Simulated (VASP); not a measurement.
# C2H6 in VASP: further runs, part 2 of 2

VASP 6.6.1. The steps go on from the part before.

## Step 3: Single point, RPBE

File INCAR:

```
SYSTEM = H3C
  PREC = Accurate
  ENCUT = 520
  EDIFF = 1E-6
  ISMEAR = 0
  SIGMA = 0.005
  LREAL = .FALSE.
  LASPH = .TRUE.
  NELM = 120
  ALGO = Normal
  ISIF = 2
  LWAVE = .FALSE.
  LCHARG = .FALSE.
  GGA = RP
  NBANDS = 17
  GGA_COMPAT = .FALSE.
  NELMDL = -8
```

File KPOINTS:

```
Automatic mesh
0
G
  1 1 1
  0 0 0
```

File POSCAR:

```
H3C
1.0
   13.0840340850      0.0000000000      0.0000000000
    0.0000000000     13.5840340850      0.0000000000
    0.0000000000      0.0000000000     14.0840340850
C H
2 6
Direct
    0.5593326700      0.5133833000      0.5063818900
    0.4449241100      0.4961193500      0.4927053900
    0.5750977100      0.5520009700      0.5733316800
    0.6017809900      0.4436349700      0.5079718900
    0.5913683400      0.5581417700      0.4486433500
    0.4128707200      0.4514238700      0.5504837500
    0.4291657900      0.4574443200      0.4257960500
    0.4024888900      0.5658810000      0.4910565100
```

Potentials or basis: VASP PAW PBE potentials, release 64 (C, H).

Command:

```
> cat potpaw_PBE.64/C/POTCAR potpaw_PBE.64/H/POTCAR > POTCAR
> mpirun -np 1 vasp_gam > vasp.out
```

OUTCAR:

```text
SYSTEM = H3C
   PREC = Accurate
   ENCUT = 520
   EDIFF = 1E-6
   ISMEAR = 0
   LREAL = .FALSE.
   LASPH = .TRUE.
   NELM = 120
   ISIF = 2
   GGA = RP
   NELMDL = -8

 ion  position               nearest neighbor table
   1  0.559  0.513  0.506-   5 1.10   4 1.10   3 1.10   2 1.53
   2  0.445  0.496  0.493-   7 1.10   6 1.10   8 1.10   1 1.53
   3  0.575  0.552  0.573-   1 1.10
   4  0.602  0.444  0.508-   1 1.10
   5  0.591  0.558  0.449-   1 1.10
   6  0.413  0.451  0.550-   2 1.10
   7  0.429  0.457  0.426-   2 1.10
   8  0.402  0.566  0.491-   2 1.10

  LATTYP: Found a simple orthorhombic cell.
 ALAT       =    13.0840340850
 B/A-ratio  =     1.0382145137
 C/A-ratio  =     1.0764290274

  Lattice vectors:

 A1 = (  13.0840340850,   0.0000000000,   0.0000000000)
 A2 = (   0.0000000000,  13.5840340850,   0.0000000000)
 A3 = (   0.0000000000,   0.0000000000,  14.0840340850)

Analysis of symmetry for initial positions (statically):
=====================================================================
 Subroutine PRICEL returns:
 Original cell was already a primitive cell.

 Routine SETGRP: Setting up the symmetry group for a
 simple orthorhombic supercell.

 Subroutine GETGRP returns: Found  1 space group operations
 (whereof  1 operations were pure point group operations)
 out of a pool of  8 trial point group operations.

The static configuration has the point symmetry C_1 .

Analysis of symmetry for dynamics (positions and initial velocities):
=====================================================================
 Subroutine PRICEL returns:
 Original cell was already a primitive cell.

 Routine SETGRP: Setting up the symmetry group for a
 simple orthorhombic supercell.

 Subroutine GETGRP returns: Found  1 space group operations
 (whereof  1 operations were pure point group operations)
 out of a pool of  8 trial point group operations.

The dynamic configuration has the point symmetry C_1 .

 Subroutine INISYM returns: Found  1 space group operations
 (whereof  1 operations are pure point group operations),
 and found     1 'primitive' translations

----------------------------------------------------------------------------------------

                                     Primitive cell

  volume of cell :    2503.2112

  direct lattice vectors                    reciprocal lattice vectors
    13.084034085  0.000000000  0.000000000     0.076429027  0.000000000  0.000000000
     0.000000000 13.584034085  0.000000000     0.000000000  0.073615834  0.000000000
     0.000000000  0.000000000 14.084034085     0.000000000  0.000000000  0.071002384

  length of vectors
    13.084034085 13.584034085 14.084034085     0.076429027  0.073615834  0.071002384

  position of ions in fractional coordinates (direct lattice)
     0.559332670  0.513383300  0.506381890
     0.444924110  0.496119350  0.492705390
     0.575097710  0.552000970  0.573331680
     0.601780990  0.443634970  0.507971890
     0.591368340  0.558141770  0.448643350
     0.412870720  0.451423870  0.550483750
     0.429165790  0.457444320  0.425796050
     0.402488890  0.565881000  0.491056510

  ion indices of the primitive-cell ions
   primitive index   ion index
                 1           1
                 2           2
                 3           3
                 4           4
                 5           5
                 6           6
                 7           7
                 8           8

----------------------------------------------------------------------------------------

 KPOINTS: Automatic mesh

Automatic generation of k-mesh.
 Grid dimensions read from file:
 generate k-points for:    1    1    1

 Generating k-lattice:

  Cartesian coordinates                     Fractional coordinates (reciprocal lattice)
     0.076429027  0.000000000  0.000000000     1.000000000  0.000000000  0.000000000
     0.000000000  0.073615834  0.000000000     0.000000000  1.000000000  0.000000000
     0.000000000  0.000000000  0.071002384     0.000000000  0.000000000  1.000000000

  Length of vectors
     0.076429027  0.073615834  0.071002384

  Shift w.r.t. Gamma in fractional coordinates (k-lattice)
     0.000000000  0.000000000  0.000000000

 Subroutine IBZKPT returns following result:
 ===========================================

 Found      1 irreducible k-points:

 Following reciprocal coordinates:
            Coordinates               Weight
  0.000000  0.000000  0.000000      1.000000
   k-points           NKPTS =      1   k-points in BZ     NKDIM =      1   number of bands    NBANDS=     17
   number of dos      NEDOS =    301   number of ions     NIONS =      8
   total plane-waves  NPLWV = ******
   dimension x,y,z NGX =    98 NGY =  108 NGZ =  108
   dimension x,y,z NGXF=   196 NGYF=  216 NGZF=  216
   ions per type =               2   6
   NGX,Y,Z   is equivalent  to a cutoff of  12.45, 13.22, 12.75 a.u.
   NGXF,Y,Z  is equivalent  to a cutoff of  24.90, 26.43, 25.50 a.u.
 SYSTEM =  H3C
   PREC   = accura    normal or accurate (medium, high low for compatibility)
   ISTART =      0    job   : 0-new  1-cont  2-samecut
   ICHARG =      2    charge: 1-file 2-atom 10-const
   ISPIN  =      1    spin polarized calculation?
   LNONCOLLINEAR =      F non collinear calculations
   LSORBIT =      F    spin-orbit coupling
   LASPH  =      T    aspherical Exc in radial PAW
   ENCUT  =  520.0 eV  38.22 Ry    6.18 a.u.  24.33 25.26 26.19*2*pi/ulx,y,z
   NELM   =    120;   NELMIN=  2; NELMDL= -8     # of ELM steps
   EDIFF  = 0.1E-05   stopping-criterion for ELM
   LREAL  =      F    real-space projection
   EDIFFG = 0.1E-04   stopping-criterion for IOM
   NSW    =      0    number of steps for IOM
   IBRION =     -1    ionic relax: 0-MD 1-quasi-New 2-CG
   NFREE  =      0    steps in history (QN), initial steepest desc. (CG)
   ISIF   =      2    stress and relaxation
   ISYM   =      2    0-nonsym 1-usesym 2-fastsym
   POTIM  = 0.5000    time-step for ionic-motion
   TEBEG  =    0.0;   TEEND  =   0.0 temperature during run
   PSTRESS=    0.0 pullay stress
   NELECT =      14.0000    total number of electrons
   NUPDOWN=      -1.0000    fix difference up-down
   EMIN   =  10.00;   EMAX   =-10.00  energy-range for DOS
   EFERMI =   0.00;   METHOD = LEGACY
   ISMEAR =     0;   SIGMA  =   0.01  broadening in eV -4-tet -1-fermi 0-gaus
   EFERMI_NEDOS =   21; number of points for ismear=-14 and -15
   IALGO  =     38    algorithm
   IMIX   =      4    mixing-type and parameters
     AMIX     =   0.40;   BMIX     =  1.00
     AMIX_MAG =   1.60;   BMIX_MAG =  1.00
  volume/ion in A,a.u.               =     312.90      2111.56
  Fermi-wavevector in a.u.,A,eV,Ry     =   0.290593  0.549141  1.148934  0.084444
  Thomas-Fermi vector in A             =   1.149467
   LORBIT       =      0    0 simple, 1 ext, 2 COOP (PROOUT), +10 PAW based schemes
   GGA     = RP    functional components
   LHFCALC =     F    Hartree Fock is set to
   AEXX    =    0.0000 exact exchange contribution
   IVDW    =     0    specifies the selected vdW correction
   LEPSILON=     F    determine dielectric tensor
   LRPA    =     F    only Hartree local field effects (RPA)
 non-spin polarized calculation
 Gauss-broadening in eV      SIGMA  =   0.01
  energy-cutoff  :      520.00
  volume of cell :     2503.21
 maximum number of plane-waves:     33710
 NGX is ok and might be reduce to    98

 number of electron      13.9999998 magnetization

 Free energy of the ion-electron system (eV)
  ---------------------------------------------------
  ext. energy  EPLUGINS =         0.00000000
  ---------------------------------------------------
  free energy    TOTEN  =       -40.26867412 eV

  energy without entropy =      -40.26867412  energy(sigma->0) =      -40.26867412

 E-fermi :  -8.0074     XC(G=0):  -0.4327

 val. band max:       -8.0339539373   @ k =   0.0000   0.0000   0.0000
 cond. band min:      -0.5105205141   @ k =   0.0000   0.0000   0.0000
 fundamental gap:      7.5234334232
 Fermi energy:        -8.0074371965

 k-point     1 :       0.0000    0.0000    0.0000
  band No.  band energies     occupation
      1     -18.4691      2.00000
      2     -14.9533      2.00000
      3     -10.3871      2.00000
      4     -10.3871      2.00000
      5      -8.7697      2.00000
      6      -8.0340      2.00000
[... 9 lines left out ...]
     16       1.2199      0.00000
     17       1.2265      0.00000

------------------------ aborting loop because EDIFF is reached ----------------------------------------

  FORCE on cell =-STRESS in cart. coord.  units (eV):
  Direction    XX          YY          ZZ          XY          YZ          ZX
  --------------------------------------------------------------------------------------
  -------------------------------------------------------------------------------------
  Total        0.3869772      0.1057780      0.1053355      0.0458630      0.0056318      0.0367043
  in kB        0.2476843      0.0677031      0.0674198      0.0293545      0.0036046      0.0234925
  external PRESSURE =       0.1276024 kB  Pullay stress =       0.0000000 kB

 VOLUME and BASIS-vectors are now :
 -----------------------------------------------------------------------------
  energy-cutoff  :      520.00
  volume of cell :     2503.21
      direct lattice vectors                 reciprocal lattice vectors
    13.084034085  0.000000000  0.000000000     0.076429027  0.000000000  0.000000000
     0.000000000 13.584034085  0.000000000     0.000000000  0.073615834  0.000000000
     0.000000000  0.000000000 14.084034085     0.000000000  0.000000000  0.071002384

 POSITION                                       TOTAL-FORCE (eV/Angst)
 -----------------------------------------------------------------------------------
      7.31833      6.97382      7.13190         0.167412      0.027593      0.024353
      5.82140      6.73930      6.93928        -0.167874     -0.023784     -0.019489
      7.52460      7.49840      8.07482         0.021534      0.034945      0.061222
      7.87372      6.02635      7.15429         0.045163     -0.061334      0.002374
      7.73748      7.58182      6.31871         0.036473      0.041386     -0.053057
      5.40201      6.13216      7.75303        -0.035987     -0.041277      0.052153
      5.61522      6.21394      5.99693        -0.022558     -0.036367     -0.064888
      5.26618      7.68695      6.91606        -0.044163      0.058838     -0.002668
 -----------------------------------------------------------------------------------
    total drift:                               -0.000256     -0.000032      0.000168

  FREE ENERGIE OF THE ION-ELECTRON SYSTEM (eV)
  ---------------------------------------------------
  free  energy   TOTEN  =       -40.2686741239 eV

  energy  without entropy=      -40.2686741239  energy(sigma->0) =      -40.26867412
```

It took 6.8 min on 1 thread of Intel Xeon 8481C, shared host; peak memory 1.6 GiB.

Results:

| Item | Value |
| --- | --- |
| Free energy | -40.2687 eV |
| Largest force | 0.171 eV/Å |
| Gap between the frontier levels | 7.52 eV |

Forces on the atoms (eV/Å):
```
C    0.167  0.028  0.024
C   -0.168 -0.024 -0.019
H    0.022  0.035  0.061
H    0.045 -0.061  0.002
H    0.036  0.041 -0.053
H   -0.036 -0.041  0.052
H   -0.023 -0.036 -0.065
H   -0.044  0.059 -0.003
```

Levels at points of the mesh, in eV from the valence-band top:
```
           k point  band 4  band 5  band 6  band 7  band 8  band 9  band 10  band 11
(0.00, 0.00, 0.00)   -2.35   -0.74    0.00    0.00    7.52    8.24     8.40     8.41
```

Caveat: the PAW data sets were made with another functional, which shifts forces and pressure a little.
